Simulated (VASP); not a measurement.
# Si7GeO15 (a cell with a defect) (vacancy hop of O beside Ge) in VASP: a series of runs

The runs below take Si7GeO15 (a cell with a defect) (vacancy hop of O beside Ge) through single point, with PBE.

Program: VASP 6.6.1. These are calculated values, not measurements. Logs are shortened: lines on timing, memory, paths and dates and some standing lists are left out, and cuts for length are marked.

## Step 1: The cell of the first run

The cell holds a defect, 23 atoms: a = 8.726 Å, b = 8.726 Å, c = 7.186 Å, α = 65.69°, β = 65.69°, γ = 48.63°.

## Step 2: Single point, PBE

INCAR

```
PREC     = Accurate       # precision mode
ENCUT    = 520            # plane-wave cutoff, eV
EDIFF    = 1E-6           # SCF threshold, eV
ISMEAR   = -1             # smearing method
SIGMA    = 0.01           # smearing width, eV
LREAL    = F              # projectors in reciprocal space
LASPH    = T              # aspherical terms in the spheres
NELM     = 120            # most SCF steps
ALGO     = Normal         # electronic algorithm
ISIF     = 2              # what is computed and relaxed
LWAVE    = F              # write WAVECAR
LCHARG   = F              # write CHGCAR
GGA      = PE             # functional
NBANDS   = 83             # bands
NELECT   = 130.0        
GGA_COMPAT= F
```

KPOINTS

```
regular mesh
0
Gamma
  1 1 1
```

POSCAR

```
Si7GeO15
1.0
    0.0000000000      5.0813926900      7.0944098900
    5.0813926900      0.0000000000      7.0944098900
    5.0813926900      5.0813926900      0.0000000000
Si Ge O
7 1 15
Direct
    0.2410699971      0.2476075749      0.4404612702
    0.7657369584      0.7360081008      0.9579938245
    0.0372113439      0.7030421911      0.1531040005
    0.6782898716      0.0322850851      0.5192646910
    0.4058175380      0.8354676621      0.3568068519
    0.9459985595      0.3217301367      0.8858120420
    0.0051262560      0.0014375035      0.3071542736
    0.4770642730      0.5977095444      0.8292285890
    0.0935563565      0.2444212959      0.6695732098
    0.5793789032      0.7463114848      0.1524879740
    0.9077481907      0.8758689383      0.3145230209
    0.4623255660      0.1880113995      0.4451038104
    0.8778169932      0.8014867382      1.0112186680
    0.2177405247      0.8212788038      0.3935414977
    0.7002003473      0.4020069006      0.9228918842
    0.0400572448      0.1220038735      0.0752034792
    0.5166484683      0.6859435912      0.5659273797
    0.3053625789      0.0761287702      0.3337846388
    0.9378053458      0.5032089399      0.9093258587
    0.2415542418      0.7040343419      1.0002614149
    0.7958448407      0.1349100921      0.4768497521
    0.1123635709      0.4774148694      0.2950591823
    0.6695341561      0.8880144169      0.7449172431
```

Potentials or basis: VASP PAW PBE potentials, release 64 (Si, Ge_d, O).

Started as:

```bash
$ cat potpaw_PBE.64/Si/POTCAR potpaw_PBE.64/Ge_d/POTCAR potpaw_PBE.64/O/POTCAR > POTCAR
$ mpirun -np 1 vasp_gam > vasp.out
```

OUTCAR:

```text
PREC = Accurate
   ENCUT = 520
   EDIFF = 1E-6
   ISMEAR = -1
   LREAL = F
   LASPH = T
   NELM = 120
   ISIF = 2
   GGA = PE
   NELECT = 130.0

 ion  position               nearest neighbor table
   1  0.241  0.248  0.440-  18 1.62   9 1.62  22 1.62  12 1.65   5 3.10   4 3.14
   2  0.766  0.736  0.958-  19 1.62  10 1.63  13 1.63  23 1.65   3 3.03   6 3.03   5 3.14   4 3.14

   3  0.037  0.703  0.153-  22 1.59  13 1.61  20 1.67  11 1.73   2 3.03   7 3.04
   4  0.678  0.032  0.519-  12 1.59  23 1.60  21 1.64  11 1.91   7 2.50   1 3.14   2 3.14
   5  0.406  0.835  0.357-  18 1.61  10 1.61  14 1.63  17 1.68   7 2.89   1 3.10   2 3.14
   6  0.946  0.322  0.886-   9 1.61  19 1.61  16 1.62  15 1.69   2 3.03   7 3.11
   7  0.005  0.001  0.307-  16 1.59  14 1.61  21 1.64  11 1.75   4 2.50   5 2.89   3 3.04   6 3.11

   8  0.477  0.598  0.829-  15 1.70  17 1.70  20 1.71
   9  0.094  0.244  0.670-   6 1.61   1 1.62
  10  0.579  0.746  0.152-   5 1.61   2 1.63
  11  0.908  0.876  0.315-   3 1.73   7 1.75   4 1.91
  12  0.462  0.188  0.445-   4 1.59   1 1.65
  13  0.878  0.801  0.011-   3 1.61   2 1.63
  14  0.218  0.821  0.394-   7 1.61   5 1.63
  15  0.700  0.402  0.923-   6 1.69   8 1.70
  16  0.040  0.122  0.075-   7 1.59   6 1.62
  17  0.517  0.686  0.566-   5 1.68   8 1.70
  18  0.305  0.076  0.334-   5 1.61   1 1.62
  19  0.938  0.503  0.909-   6 1.61   2 1.62
  20  0.242  0.704  0.000-   3 1.67   8 1.71
  21  0.796  0.135  0.477-   4 1.64   7 1.64
  22  0.112  0.477  0.295-   3 1.59   1 1.62
  23  0.670  0.888  0.745-   4 1.60   2 1.65

  LATTYP: Found a body centered tetragonal cell.
 ALAT       =     7.1861744579
 C/A-ratio  =     1.9744608015

  Lattice vectors:

 A1 = (  -5.0813926900,   0.0000000000,   7.0944098900)
 A2 = (   5.0813926900,   0.0000000000,   7.0944098900)
 A3 = (   0.0000000000,   5.0813926900,  -7.0944098900)

Analysis of symmetry for initial positions (statically):
=====================================================================
 Subroutine PRICEL returns:
 Original cell was already a primitive cell.

 Routine SETGRP: Setting up the symmetry group for a
 body centered tetragonal supercell.

 Subroutine GETGRP returns: Found  1 space group operations
 (whereof  1 operations were pure point group operations)
 out of a pool of 16 trial point group operations.

The static configuration has the point symmetry C_1 .

Analysis of symmetry for dynamics (positions and initial velocities):
=====================================================================
 Subroutine PRICEL returns:
 Original cell was already a primitive cell.

 Routine SETGRP: Setting up the symmetry group for a
 body centered tetragonal supercell.

 Subroutine GETGRP returns: Found  1 space group operations
 (whereof  1 operations were pure point group operations)
 out of a pool of 16 trial point group operations.

The dynamic configuration has the point symmetry C_1 .

 Subroutine INISYM returns: Found  1 space group operations
 (whereof  1 operations are pure point group operations),
 and found     1 'primitive' translations

----------------------------------------------------------------------------------------

                                     Primitive cell

  volume of cell :     366.3632

  direct lattice vectors                    reciprocal lattice vectors
     0.000000000  5.081392690  7.094409890    -0.098398221  0.098398221  0.070478025
     5.081392690  0.000000000  7.094409890     0.098398221 -0.098398221  0.070478025
     5.081392690  5.081392690  0.000000000     0.098398221  0.098398221 -0.070478025

  length of vectors
     8.726465685  8.726465685  7.186174458     0.155985806  0.155985806  0.155985806

  position of ions in fractional coordinates (direct lattice)
     0.241069997  0.247607575  0.440461270
     0.765736958  0.736008101  0.957993825
     0.037211344  0.703042191  0.153104001
     0.678289872  0.032285085  0.519264691
     0.405817538  0.835467662  0.356806852
     0.945998559  0.321730137  0.885812042
[... 15 lines left out ...]
     0.112363571  0.477414869  0.295059182
     0.669534156  0.888014417  0.744917243

  ion indices of the primitive-cell ions
   primitive index   ion index
                 1           1
                 2           2
                 3           3
                 4           4
                 5           5
                 6           6
[... 15 lines left out ...]
                22          22
                23          23

----------------------------------------------------------------------------------------

 KPOINTS: regular mesh

Automatic generation of k-mesh.
 Grid dimensions read from file:
 generate k-points for:    1    1    1

 Generating k-lattice:

  Cartesian coordinates                     Fractional coordinates (reciprocal lattice)
    -0.098398221  0.098398221  0.070478025     1.000000000  0.000000000  0.000000000
     0.098398221 -0.098398221  0.070478025     0.000000000  1.000000000  0.000000000
     0.098398221  0.098398221 -0.070478025    -0.000000000 -0.000000000  1.000000000

  Length of vectors
     0.155985806  0.155985806  0.155985806

  Shift w.r.t. Gamma in fractional coordinates (k-lattice)
     0.000000000  0.000000000  0.000000000

 Subroutine IBZKPT returns following result:
 ===========================================

 Found      1 irreducible k-points:

 Following reciprocal coordinates:
            Coordinates               Weight
  0.000000  0.000000  0.000000      1.000000
   k-points           NKPTS =      1   k-points in BZ     NKDIM =      1   number of bands    NBANDS=     83
   number of dos      NEDOS =    301   number of ions     NIONS =     23
   total plane-waves  NPLWV = 264600
   dimension x,y,z NGX =    70 NGY =   70 NGZ =   54
   dimension x,y,z NGXF=   140 NGYF=  140 NGZF=  108
   ions per type =               7   1  15
   NGX,Y,Z   is equivalent  to a cutoff of  13.34, 13.34, 12.49 a.u.
   NGXF,Y,Z  is equivalent  to a cutoff of  26.67, 26.67, 24.98 a.u.
 SYSTEM =  unknown system
   PREC   = accura    normal or accurate (medium, high low for compatibility)
   ISTART =      0    job   : 0-new  1-cont  2-samecut
   ICHARG =      2    charge: 1-file 2-atom 10-const
   ISPIN  =      1    spin polarized calculation?
   LNONCOLLINEAR =      F non collinear calculations
   LSORBIT =      F    spin-orbit coupling
   LASPH  =      T    aspherical Exc in radial PAW
   ENCUT  =  520.0 eV  38.22 Ry    6.18 a.u.  16.23 16.23 13.36*2*pi/ulx,y,z
   NELM   =    120;   NELMIN=  2; NELMDL= -5     # of ELM steps
   EDIFF  = 0.1E-05   stopping-criterion for ELM
   LREAL  =      F    real-space projection
   EDIFFG = 0.1E-04   stopping-criterion for IOM
   NSW    =      0    number of steps for IOM
   IBRION =     -1    ionic relax: 0-MD 1-quasi-New 2-CG
   NFREE  =      0    steps in history (QN), initial steepest desc. (CG)
   ISIF   =      2    stress and relaxation
   ISYM   =      2    0-nonsym 1-usesym 2-fastsym
   POTIM  = 0.5000    time-step for ionic-motion
   TEBEG  =    0.0;   TEEND  =   0.0 temperature during run
   PSTRESS=    0.0 pullay stress
   NELECT =     130.0000    total number of electrons
   NUPDOWN=      -1.0000    fix difference up-down
   EMIN   =  10.00;   EMAX   =-10.00  energy-range for DOS
   EFERMI =   0.00;   METHOD = LEGACY
   ISMEAR =    -1;   SIGMA  =   0.01  broadening in eV -4-tet -1-fermi 0-gaus
   EFERMI_NEDOS =   21; number of points for ismear=-14 and -15
   IALGO  =     38    algorithm
   IMIX   =      4    mixing-type and parameters
     AMIX     =   0.40;   BMIX     =  1.00
     AMIX_MAG =   1.60;   BMIX_MAG =  1.00
  volume/ion in A,a.u.               =      15.93       107.49
  Fermi-wavevector in a.u.,A,eV,Ry     =   1.159005  2.190202 18.276609  1.343293
  Thomas-Fermi vector in A             =   2.295602
   LORBIT       =      0    0 simple, 1 ext, 2 COOP (PROOUT), +10 PAW based schemes
   GGA     = PE    functional components
   LHFCALC =     F    Hartree Fock is set to
   AEXX    =    0.0000 exact exchange contribution
   IVDW    =     0    specifies the selected vdW correction
   LEPSILON=     F    determine dielectric tensor
   LRPA    =     F    only Hartree local field effects (RPA)
 non-spin polarized calculation
  energy-cutoff  :      520.00
  volume of cell :      366.36
 maximum number of plane-waves:      4932
 NGX is ok and might be reduce to    70
   NGX = 33   NGY = 33   NGZ = 27

 number of electron     130.0000008 magnetization

 Free energy of the ion-electron system (eV)
  ---------------------------------------------------
  ext. energy  EPLUGINS =         0.00000000
  ---------------------------------------------------
  free energy    TOTEN  =      -178.00840635 eV

  energy without entropy =     -178.00840635  energy(sigma->0) =     -178.00840635

 E-fermi :  -0.3491     XC(G=0):  -7.9179

 val. band max:       -0.6798642003   @ k =   0.0000   0.0000   0.0000
 cond. band min:       2.5416554400   @ k =   0.0000   0.0000   0.0000
 fundamental gap:      3.2215196402
 Fermi energy:        -0.3491388294

 k-point     1 :       0.0000    0.0000    0.0000
  band No.  band energies     occupation
      1     -25.2156      2.00000
      2     -25.0085      2.00000
      3     -24.9603      2.00000
      4     -24.9356      2.00000
      5     -24.9075      2.00000
      6     -20.2402      2.00000
[... 69 lines left out ...]
     76       8.7481      0.00000
     77       8.8869      0.00000
 [bands above 77 left out]

------------------------ aborting loop because EDIFF is reached ----------------------------------------

  FORCE on cell =-STRESS in cart. coord.  units (eV):
  Direction    XX          YY          ZZ          XY          YZ          ZX
  --------------------------------------------------------------------------------------
  -------------------------------------------------------------------------------------
  Total      -19.8300543    -14.6747904    -12.0566969      0.0832146      0.8702039      5.1007394
  in kB      -86.7206843    -64.1757126    -52.7262806      0.3639135      3.8055711     22.3065253
  external PRESSURE =     -67.8742258 kB  Pullay stress =       0.0000000 kB

 VOLUME and BASIS-vectors are now :
 -----------------------------------------------------------------------------
  energy-cutoff  :      520.00
  volume of cell :      366.36
      direct lattice vectors                 reciprocal lattice vectors
     0.000000000  5.081392690  7.094409890    -0.098398221  0.098398221  0.070478025
     5.081392690  0.000000000  7.094409890     0.098398221 -0.098398221  0.070478025
     5.081392690  5.081392690  0.000000000     0.098398221  0.098398221 -0.070478025

 POSITION                                       TOTAL-FORCE (eV/Angst)
 -----------------------------------------------------------------------------------
      3.49635      3.46313      3.46688         0.003881     -0.030207      0.016122
      8.60789      8.75895     10.65400         0.007471     -0.032790      0.004113
      4.35041      0.96707      5.25166         0.022259      0.004578      0.019857
      2.80264      6.08525      5.04111         0.001859     -0.026168     -0.043868
      6.05841      3.87519      8.80619        -0.038116      0.023893      0.001009
      6.13600      9.30815      8.99379        -0.038743      0.030153     -0.021070
[... 15 lines left out ...]
      3.92524      2.07027      4.18413        -0.001142      0.023062     -0.001494
      8.29757      7.18738     11.04989         0.001456      0.032202     -0.006413
 -----------------------------------------------------------------------------------
    total drift:                               -0.000937     -0.001380     -0.000116

  FREE ENERGIE OF THE ION-ELECTRON SYSTEM (eV)
  ---------------------------------------------------
  free  energy   TOTEN  =      -178.0084063473 eV

  energy  without entropy=     -178.0084063473  energy(sigma->0) =     -178.00840635
```

It took 54 s on 1 thread of Intel Xeon 6975P-C (Granite Rapids), shared host; peak memory 0.54 GiB.

Results:

- Free energy: -178.0084 eV
- Largest force: 0.090 eV/Å

Forces in eV/Å, atoms in the order of the input:
```
Si   0.004 -0.030  0.016
Si   0.007 -0.033  0.004
Si   0.022  0.005  0.020
Si   0.002 -0.026 -0.044
Si  -0.038  0.024  0.001
Si  -0.039  0.030 -0.021
Si  -0.031  0.005  0.028
Ge   0.007  0.015  0.003
O    0.002 -0.005  0.013
O    0.002  0.004  0.014
O   -0.001 -0.003 -0.002
O    0.003 -0.022 -0.029
O   -0.003 -0.015 -0.012
O   -0.003  0.012 -0.007
O    0.023 -0.079  0.005
O    0.010 -0.015 -0.005
O    0.057  0.042 -0.051
O    0.002  0.012 -0.006
O    0.004 -0.005 -0.001
O   -0.078  0.019  0.041
O    0.049  0.009  0.040
O   -0.001  0.023 -0.001
O    0.001  0.032 -0.006
```

Levels at points of the mesh, in eV from the Fermi level:
| k point | band 62 | band 63 | band 64 | band 65 | band 66 | band 67 | band 68 | band 69 |
| --- | --- | --- | --- | --- | --- | --- | --- | --- |
| (0.00, 0.00, 0.00) | -0.80 | -0.66 | -0.43 | -0.33 | 2.89 | 4.54 | 5.78 | 7.18 |

Caveat: the k points lie up to 0.98 Å⁻¹ apart; the cell carries a net charge on a neutralising background, which shifts energy and pressure; the cell is charged against a uniform background, so pressure and absolute levels hang on convention.

[end of part 1 of 2]
